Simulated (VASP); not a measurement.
The system is AlN.

```xyz
4
Lattice="3.1299 0.0000 -0.2347 -1.5649 2.7106 0.1174 -0.3763 0.0000 4.9166" Properties=species:S:1:pos:R:3 pbc="T T T"
Al   -0.0007    1.8070    0.0085
Al    1.3762    0.9035    2.3494
N    -0.1442    1.8070    1.8844
N     1.2326    0.9035    4.2253
```

This cell differs from its parent crystal: engineering shear strain xz -0.1500, normal strain along z -0.0200.

* Program: VASP 6.6.1
* Task: relaxation of the atoms
* Functional: PBE
* Potentials or basis: VASP PAW PBE potentials, release 64 (Al, N)
* Cutoff: 520 eV
* k mesh: 9 × 9 × 6
* Occupations: gaussian, width 0.05 eV
* Spin: no spin polarisation

At the start: pressure 5.5 GPa; volume 10.37 Å³/atom.

Problem. How do energy, volume and symmetry change on relaxing?

Solution. Over 8 steps the energy falls by 11.6 meV/atom at a fixed cell; space group Cc (No. 9, to 0.1 Å) before and after.

Step by step:
| step | energy change (eV) | largest force (eV/Å) | pressure (GPa) |
| --- | --- | --- | --- |
| 1 | 0.0000 | 0.8808 | 5.52 |
| 2 | -0.0321 | 0.4767 | 3.96 |
| 3 | -0.0451 | 0.1432 | 4.28 |
| 4 | -0.0462 | 0.0439 | 4.14 |
| 5 | -0.0463 | 0.0288 | 4.15 |
| 6 | -0.0464 | 0.0235 | 4.16 |
| 7 | -0.0465 | 0.0245 | 4.18 |
| 8 | -0.0465 | 0.0072 | 4.16 |

Final structure:
```
Al N
1.0
     3.12989    0.00000   -0.23474
    -1.56494    2.71056    0.11737
    -0.37627    0.00000    4.91662
Al N
2 2
Cartesian
  0.0254 1.8066 0.0032
  1.4022 0.9039 2.3441
  -0.1702 1.8224 1.8897
  1.2066 0.8882 4.2306
```

Caveat: the cell differs from its parent crystal (engineering shear strain xz -0.1500, normal strain along z -0.0200).

Run time: the PBE relaxation behind this (4 atoms in its input) took 80 s of wall time on one MPI rank of Intel Xeon 6975P-C (Granite Rapids). Launch command: `mpirun -np 1 vasp_std > vasp.out`. The host was shared, so the time is rough.
